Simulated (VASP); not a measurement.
The system is GeB4P.

```
Ge B P
1.0
     0.00000    3.21132    3.21132
     3.21132    0.00000    3.21132
     3.21132    3.21132    0.00000
Ge B P
1 4 1
Direct
  0.25000 0.25000 0.25000
  0.12392 0.62536 0.62536
  0.62536 0.12392 0.62536
  0.62536 0.62536 0.12392
  0.62536 0.62536 0.62536
  0.00000 0.00000 0.00000
```

The cell was generated, and may not be a known phase.

```yaml
Program: VASP 6.6.1
Task: relaxation of cell and atoms
Functional: PBE
Potentials_or_basis: VASP PAW PBE potentials, release 64 (Ge_d, B, P)
Cutoff: 500 eV
k_mesh: 6 × 6 × 6
Occupations: gaussian, width 0.1 eV
Spin: no spin polarisation
```

At the start: pressure -15.8 GPa; volume 11.04 Å³/atom.

Question: Where does the relaxation end?

Answer: Over 19 steps the energy falls by 149.0 meV/atom and the volume is 10.10 Å³/atom (-8.5 %); space group F-43m (No. 216, to 0.1 Å) before and after.

The path:
```csv
step,energy change (eV),largest force (eV/Å),pressure (GPa),volume (Å³)
1,0.0000,0.1421,-15.82,66.23
2,-0.5621,0.2007,-0.03,56.33
3,-0.5621,0.2006,0.16,56.27
4,-0.5708,0.2445,0.23,56.25
5,-0.6062,0.3600,0.73,56.19
6,-0.7109,0.4622,2.48,56.07
7,-0.7386,0.5850,11.87,55.84
8,-0.7760,0.1874,5.53,55.97
9,-0.7848,0.0388,7.50,55.93
10,-0.7865,0.0270,7.57,55.96
11,-0.7910,0.0148,7.79,56.05
12,-0.7970,0.1234,8.22,56.23
13,-0.7922,0.4254,9.35,56.60
14,-0.7981,0.1964,8.49,56.33
15,-0.8055,0.1897,8.13,56.49
16,-0.8258,0.1696,7.06,56.97
17,-0.8580,0.1293,5.02,57.94
18,-0.8915,0.0519,1.37,59.90
19,-0.8942,0.0272,0.20,60.63
```

Final structure:
```xyz
6
Lattice="0.0000 3.1180 3.1180 3.1180 0.0000 3.1180 3.1180 3.1180 0.0000" Properties=species:S:1:pos:R:3 pbc="T T T"
Ge    1.5590    1.5590    1.5590
B     4.0373    2.1987    2.1987
B     2.1987    4.0373    2.1987
B     2.1987    2.1987    4.0373
B     4.0373    4.0373    4.0373
P     0.0000    0.0000    0.0000
```

Caveat: the highest band is partly filled, so the run has too few bands.

Time and hardware: the PBE cell relaxation behind this (6 atoms in its input) took 5.9 min on one MPI rank of Intel Xeon (Emerald Rapids). The command was `mpirun -np 1 vasp_std > vasp.out`. The host was shared with other jobs.
